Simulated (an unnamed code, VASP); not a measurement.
## One calculation of Ga, two programs

```
Ga
1.0
     2.77842    0.00000    0.00000
     0.00000    3.28161    0.00000
    -1.34343    0.00000    3.99027
Ga
2
Direct
  0.13460 0.75000 0.77017
  0.86540 0.25000 0.22983
```

Alike in both runs: task single point; functional HSE06; k mesh 4 × 4 × 3; occupations fermi-dirac, width 0.05 eV; non-collinear spin, spin-orbit coupling.

```csv
,VASP,unnamed code
version,VASP 6.6.1,unnamed code
potentials or method,"VASP PAW PBE potentials, release 64 (Ga_d)",unnamed-code PAW
plane-wave cutoff (eV),520,420
valence electrons in the cell,26,26
```

|  | VASP | unnamed code | unnamed code less VASP |
| --- | --- | --- | --- |
| pressure (GPa) | 0.6 | 0.4 | -0.21 |
| traceless stress, the component that is largest in VASP (GPa) | -7.73 | -7.72 | +0.018 |
| rms of the force components (eV/Å) | 0.116 | 0.118 | +0.0011 |

Atom by atom the forces differ by 0.001 eV/Å (rms over components).

The k mesh is coarse, so the values compare programs but aren't converged.

Cost of the runs:

- unnamed code: 88 s of wall time on 1 NVIDIA H100 GPU, with 2 threads of an AMD EPYC 7R13 (Zen 3).

Each time is that of a single run on a shared host, so it is rough. A run may also have computed things that aren't shown. The unnamed code was a development build.
